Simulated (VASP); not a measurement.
# Nb16H (a cell with a defect) in VASP: single point with PBE

Aim: the single point of Nb16H (a cell with a defect) with PBE.

Program: VASP 6.6.1. These are calculated values, not measurements. Logs are shortened: lines on timing, memory, paths and dates and some standing lists are left out, and cuts for length are marked.

## Step 1: The cell of the first run

The cell holds a defect, 17 atoms: a = 6.600 Å, b = 6.600 Å, c = 6.600 Å, α = 90.00°, β = 90.00°, γ = 90.00°.

## Step 2: Single point, PBE

The input, INCAR:

```
SYSTEM = Nb16H
PREC = Accurate ; ENCUT = 520
EDIFF = 1E-7 ; ISMEAR = 0
SIGMA = 0.05 ; LREAL = Auto
LASPH = .True. ; NELM = 80
ALGO = Normal ; ISIF = 2
LWAVE = .False. ; LCHARG = .False.
GGA = PE ; NBANDS = 118
```

The input, KPOINTS:

```
Automatic mesh
0
Gamma
  3 3 3
  0 0 0
```

The input, POSCAR:

```
Nb16H
1.0
    6.6000000000      0.0000000000      0.0000000000
    0.0000000000      6.6000000000      0.0000000000
    0.0000000000      0.0000000000      6.6000000000
Nb H
16 1
Direct
   -0.0065178788     -0.0052728788      0.0004513636
    0.5056556061     -0.0052677273      0.0004559091
   -0.0013221212      0.5002048485      0.0005406061
   -0.0003234848      0.0018110606      0.5005230303
    0.2496240909      0.2558762121      0.2566575758
    0.5005321212      0.5002483333      0.0005445455
    0.4995340909      0.0018159091      0.5005136364
    0.7496060606      0.2486556061      0.2505680303
   -0.0003900000      0.5026821212      0.5005137879
    0.2495786364      0.7502768182      0.2512925758
    0.2496262121      0.2558345455      0.7444878788
    0.4996562121      0.5027230303      0.5005081818
    0.7496087879      0.7478918182      0.2505112121
    0.7496086364      0.2486640909      0.7504398485
    0.2495804545      0.7502021212      0.7497096970
    0.7496059091      0.7478257576      0.7504250000
    0.2495757576      0.1254118182      0.0006933333
```

Potentials or basis: VASP PAW PBE potentials, release 64 (Nb_sv, H).

The run is started by

```bash
$ cat potpaw_PBE.64/Nb_sv/POTCAR potpaw_PBE.64/H/POTCAR > POTCAR
$ mpirun -np 1 vasp_std > vasp.out
```

OUTCAR:

```text
SYSTEM = Nb16H
   PREC = Accurate
   ENCUT = 520
   EDIFF = 1E-7
   ISMEAR = 0
   LREAL = Auto
   LASPH = .True.
   NELM = 80
   ISIF = 2
   GGA = PE

 ion  position               nearest neighbor table
   1  0.993  0.995  0.000-  17 1.90  13 2.82  16 2.82  14 2.85   8 2.85  15 2.86  10 2.86  11 2.95
                             5 2.95
   2  0.506  0.995  0.000-  17 1.90  13 2.82  16 2.82  14 2.85   8 2.85  15 2.86  10 2.86  11 2.95
                             5 2.95
   3  0.999  0.500  0.001-  13 2.85  16 2.85   8 2.86  14 2.86  11 2.86   5 2.86  10 2.86  15 2.86

   4  1.000  0.002  0.501-  14 2.85   8 2.85   5 2.85  11 2.85  10 2.86  15 2.86  16 2.87  13 2.87

   5  0.250  0.256  0.257-  17 1.90   9 2.82  12 2.82   7 2.85   4 2.85   3 2.86   6 2.86   2 2.95
                             1 2.95
   6  0.501  0.500  0.001-  13 2.85  16 2.85   8 2.86  14 2.86  11 2.86   5 2.86  10 2.86  15 2.86

   7  0.500  0.002  0.501-  14 2.85   8 2.85   5 2.85  11 2.85  10 2.86  15 2.86  16 2.87  13 2.87

   8  0.750  0.249  0.251-   7 2.85   4 2.85   1 2.85   2 2.85   3 2.86   6 2.86  12 2.87   9 2.87

   9  1.000  0.503  0.501-   5 2.82  11 2.82  16 2.84  13 2.84  15 2.85  10 2.85  14 2.87   8 2.87

  10  0.250  0.750  0.251-   9 2.85  12 2.85   4 2.86   7 2.86   2 2.86   1 2.86   3 2.86   6 2.86

  11  0.250  0.256  0.744-  17 1.90   9 2.82  12 2.82   7 2.85   4 2.85   3 2.86   6 2.86   2 2.95
                             1 2.95
  12  0.500  0.503  0.501-   5 2.82  11 2.82  16 2.84  13 2.84  15 2.85  10 2.85  14 2.87   8 2.87

  13  0.750  0.748  0.251-   1 2.82   2 2.82  12 2.84   9 2.84   6 2.85   3 2.85   4 2.87   7 2.87

  14  0.750  0.249  0.750-   4 2.85   7 2.85   1 2.85   2 2.85   3 2.86   6 2.86  12 2.87   9 2.87

  15  0.250  0.750  0.750-   9 2.85  12 2.85   4 2.86   7 2.86   2 2.86   1 2.86   3 2.86   6 2.86

  16  0.750  0.748  0.750-   1 2.82   2 2.82  12 2.84   9 2.84   6 2.85   3 2.85   4 2.87   7 2.87

  17  0.250  0.125  0.001-   5 1.90  11 1.90   2 1.90   1 1.90

  LATTYP: Found a simple cubic cell.
 ALAT       =     6.6000000000

  Lattice vectors:

 A1 = (   6.6000000000,   0.0000000000,   0.0000000000)
 A2 = (   0.0000000000,   6.6000000000,   0.0000000000)
 A3 = (   0.0000000000,   0.0000000000,   6.6000000000)

Analysis of symmetry for initial positions (statically):
=====================================================================
 Subroutine PRICEL returns:
 Original cell was already a primitive cell.

 Routine SETGRP: Setting up the symmetry group for a
 simple cubic supercell.

 Subroutine GETGRP returns: Found  1 space group operations
 (whereof  1 operations were pure point group operations)
 out of a pool of 48 trial point group operations.

The static configuration has the point symmetry C_1 .

Analysis of symmetry for dynamics (positions and initial velocities):
=====================================================================
 Subroutine PRICEL returns:
 Original cell was already a primitive cell.

 Routine SETGRP: Setting up the symmetry group for a
 simple cubic supercell.

 Subroutine GETGRP returns: Found  1 space group operations
 (whereof  1 operations were pure point group operations)
 out of a pool of 48 trial point group operations.

The dynamic configuration has the point symmetry C_1 .

 Subroutine INISYM returns: Found  1 space group operations
 (whereof  1 operations are pure point group operations),
 and found     1 'primitive' translations

----------------------------------------------------------------------------------------

                                     Primitive cell

  volume of cell :     287.4960

  direct lattice vectors                    reciprocal lattice vectors
     6.600000000  0.000000000  0.000000000     0.151515152  0.000000000  0.000000000
     0.000000000  6.600000000  0.000000000     0.000000000  0.151515152  0.000000000
     0.000000000  0.000000000  6.600000000     0.000000000  0.000000000  0.151515152

  length of vectors
     6.600000000  6.600000000  6.600000000     0.151515152  0.151515152  0.151515152

  position of ions in fractional coordinates (direct lattice)
     0.993482121  0.994727121  0.000451364
     0.505655606  0.994732273  0.000455909
     0.998677879  0.500204848  0.000540606
     0.999676515  0.001811061  0.500523030
     0.249624091  0.255876212  0.256657576
     0.500532121  0.500248333  0.000544545
[... 9 lines left out ...]
     0.749605909  0.747825758  0.750425000
     0.249575758  0.125411818  0.000693333

  ion indices of the primitive-cell ions
   primitive index   ion index
                 1           1
                 2           2
                 3           3
                 4           4
                 5           5
                 6           6
[... 9 lines left out ...]
                16          16
                17          17

----------------------------------------------------------------------------------------

 KPOINTS: Automatic mesh

Automatic generation of k-mesh.
 Grid dimensions read from file:
 generate k-points for:    3    3    3

 Generating k-lattice:

  Cartesian coordinates                     Fractional coordinates (reciprocal lattice)
     0.050505051  0.000000000  0.000000000     0.333333333  0.000000000  0.000000000
     0.000000000  0.050505051  0.000000000     0.000000000  0.333333333  0.000000000
     0.000000000  0.000000000  0.050505051     0.000000000  0.000000000  0.333333333

  Length of vectors
     0.050505051  0.050505051  0.050505051

  Shift w.r.t. Gamma in fractional coordinates (k-lattice)
     0.000000000  0.000000000  0.000000000

 Subroutine IBZKPT returns following result:
 ===========================================

 Found     14 irreducible k-points:

 Following reciprocal coordinates:
            Coordinates               Weight
  0.000000  0.000000  0.000000      1.000000
  0.333333  0.000000  0.000000      2.000000
  0.000000  0.333333  0.000000      2.000000
  0.000000  0.000000  0.333333      2.000000
  0.333333  0.333333  0.000000      2.000000
  0.000000  0.333333  0.333333      2.000000
  0.333333  0.000000  0.333333      2.000000
 -0.333333  0.333333  0.000000      2.000000
 -0.333333  0.000000  0.333333      2.000000
  0.000000 -0.333333  0.333333      2.000000
  0.333333  0.333333  0.333333      2.000000
 -0.333333  0.333333  0.333333      2.000000
 -0.333333 -0.333333  0.333333      2.000000
  0.333333 -0.333333  0.333333      2.000000
   k-points           NKPTS =     14   k-points in BZ     NKDIM =     14   number of bands    NBANDS=    118
   number of dos      NEDOS =    301   number of ions     NIONS =     17
   total plane-waves  NPLWV = 125000
   dimension x,y,z NGX =    50 NGY =   50 NGZ =   50
   dimension x,y,z NGXF=   100 NGYF=  100 NGZF=  100
   ions per type =              16   1
   NGX,Y,Z   is equivalent  to a cutoff of  12.59, 12.59, 12.59 a.u.
   NGXF,Y,Z  is equivalent  to a cutoff of  25.19, 25.19, 25.19 a.u.
 SYSTEM =  Nb16H
   PREC   = accura    normal or accurate (medium, high low for compatibility)
   ISTART =      0    job   : 0-new  1-cont  2-samecut
   ICHARG =      2    charge: 1-file 2-atom 10-const
   ISPIN  =      1    spin polarized calculation?
   LNONCOLLINEAR =      F non collinear calculations
   LSORBIT =      F    spin-orbit coupling
   LASPH  =      T    aspherical Exc in radial PAW
   ENCUT  =  520.0 eV  38.22 Ry    6.18 a.u.  12.27 12.27 12.27*2*pi/ulx,y,z
   NELM   =     80;   NELMIN=  2; NELMDL= -5     # of ELM steps
   EDIFF  = 0.1E-06   stopping-criterion for ELM
   LREAL  =      T    real-space projection
   EDIFFG = 0.1E-05   stopping-criterion for IOM
   NSW    =      0    number of steps for IOM
   IBRION =     -1    ionic relax: 0-MD 1-quasi-New 2-CG
   NFREE  =      0    steps in history (QN), initial steepest desc. (CG)
   ISIF   =      2    stress and relaxation
   ISYM   =      2    0-nonsym 1-usesym 2-fastsym
   POTIM  = 0.5000    time-step for ionic-motion
   TEBEG  =    0.0;   TEEND  =   0.0 temperature during run
   PSTRESS=    0.0 pullay stress
   NELECT =     209.0000    total number of electrons
   NUPDOWN=      -1.0000    fix difference up-down
   EMIN   =  10.00;   EMAX   =-10.00  energy-range for DOS
   EFERMI =   0.00;   METHOD = LEGACY
   ISMEAR =     0;   SIGMA  =   0.05  broadening in eV -4-tet -1-fermi 0-gaus
   EFERMI_NEDOS =   21; number of points for ismear=-14 and -15
   IALGO  =     38    algorithm
   IMIX   =      4    mixing-type and parameters
     AMIX     =   0.40;   BMIX     =  1.00
     AMIX_MAG =   1.60;   BMIX_MAG =  1.00
  volume/ion in A,a.u.               =      16.91       114.12
  Fermi-wavevector in a.u.,A,eV,Ry     =   1.472018  2.781710 29.481589  2.166836
  Thomas-Fermi vector in A             =   2.587083
   LORBIT       =      0    0 simple, 1 ext, 2 COOP (PROOUT), +10 PAW based schemes
   GGA     = PE    functional components
   LHFCALC =     F    Hartree Fock is set to
   AEXX    =    0.0000 exact exchange contribution
   IVDW    =     0    specifies the selected vdW correction
   LEPSILON=     F    determine dielectric tensor
   LRPA    =     F    only Hartree local field effects (RPA)
 non-spin polarized calculation
 Gauss-broadening in eV      SIGMA  =   0.05
  energy-cutoff  :      520.00
  volume of cell :      287.50
 maximum number of plane-waves:      7809
 NGX is ok and might be reduce to    50

 number of electron     209.0000019 magnetization

 Free energy of the ion-electron system (eV)
  ---------------------------------------------------
  ext. energy  EPLUGINS =         0.00000000
  ---------------------------------------------------
  free energy    TOTEN  =      -167.48056431 eV

  energy without entropy =     -167.46794574  energy(sigma->0) =     -167.47425502

 E-fermi :  11.2475     XC(G=0): -12.5427

 val. band max:       11.2296571625   @ k =   0.0000   0.3333   0.0000
 cond. band min:      11.2783068019   @ k =   0.0000   0.3333   0.3333
 fundamental gap:      0.0486496394
 Fermi energy:        11.2475429638

 k-point     1 :       0.0000    0.0000    0.0000
  band No.  band energies     occupation
      1     -43.0812      2.00000
      2     -42.8961      2.00000
      3     -42.8825      2.00000
      4     -42.8822      2.00000
      5     -42.8610      2.00000
      6     -42.8453      2.00000
[... 1655 lines left out ...]
    115      13.6667      0.00000
    116      13.7182      0.00000
 [bands above 116 left out]

------------------------ aborting loop because EDIFF is reached ----------------------------------------

  FORCE on cell =-STRESS in cart. coord.  units (eV):
  Direction    XX          YY          ZZ          XY          YZ          ZX
  --------------------------------------------------------------------------------------
  -------------------------------------------------------------------------------------
  Total        4.0662843      3.6355448      4.0791982      0.0001235      0.0048296      0.0024719
  in kB       22.6608665     20.2604124     22.7328342      0.0006885      0.0269147      0.0137755
  external PRESSURE =      21.8847044 kB  Pullay stress =       0.0000000 kB

 VOLUME and BASIS-vectors are now :
 -----------------------------------------------------------------------------
  energy-cutoff  :      520.00
  volume of cell :      287.50
      direct lattice vectors                 reciprocal lattice vectors
     6.600000000  0.000000000  0.000000000     0.151515152  0.000000000  0.000000000
     0.000000000  6.600000000  0.000000000     0.000000000  0.151515152  0.000000000
     0.000000000  0.000000000  6.600000000     0.000000000  0.000000000  0.151515152

 POSITION                                       TOTAL-FORCE (eV/Angst)
 -----------------------------------------------------------------------------------
      6.55698      6.56520      0.00298         0.003619     -0.006307      0.003348
      3.33733      6.56523      0.00301        -0.000211     -0.007124      0.002188
      6.59127      3.30135      0.00357         0.005700      0.003081     -0.001464
      6.59787      0.01195      3.30345        -0.015357      0.006961     -0.001835
      1.64752      1.68878      1.69394        -0.000622      0.003344      0.000741
      3.30351      3.30164      0.00359        -0.006834      0.001020     -0.002262
[... 9 lines left out ...]
      4.94740      4.93565      4.95280        -0.000707     -0.003071     -0.009426
      1.64720      0.82772      0.00458        -0.000570     -0.003584     -0.005206
 -----------------------------------------------------------------------------------
    total drift:                                0.002585      0.005951     -0.002114

  FREE ENERGIE OF THE ION-ELECTRON SYSTEM (eV)
  ---------------------------------------------------
  free  energy   TOTEN  =      -167.4805643063 eV

  energy  without entropy=     -167.4679457360  energy(sigma->0) =     -167.47425502
```

Wall time 41 min (1 thread of Intel Xeon 8259CL, shared host); peak memory 0.53 GiB.

What came out:

```yaml
Free_energy: -167.4806 eV
Pressure: 2.2 GPa
Largest_force: 0.017 eV/Å
Band_gap_on_the_k_mesh: zero (an odd number of electrons rules out a gap without spin polarisation)
```

Forces in eV/Å, atoms in the order of the input:
```
Nb   0.004 -0.006  0.003
Nb   0.000 -0.007  0.002
Nb   0.006  0.003 -0.001
Nb  -0.015  0.007 -0.002
Nb  -0.001  0.003  0.001
Nb  -0.007  0.001 -0.002
Nb   0.015  0.007 -0.001
Nb   0.000 -0.002  0.006
Nb  -0.012  0.005  0.001
Nb   0.001 -0.001  0.003
Nb  -0.001  0.002  0.000
Nb   0.011  0.003  0.001
Nb  -0.001 -0.006  0.011
Nb   0.000 -0.005 -0.005
Nb   0.002  0.002 -0.002
Nb  -0.001 -0.003 -0.009
H   -0.001 -0.004 -0.005
```

Levels at points of the mesh, in eV from the Fermi level:
```tsv
k point	band 100	band 101	band 102	band 103	band 104	band 105	band 106	band 107
(0.00, 0.00, 0.00)	0.37	0.65	0.89	0.91	0.91	0.93	0.93	0.96
```

The gap in the log of VASP goes by the Fermi energy; the results here count the filled bands.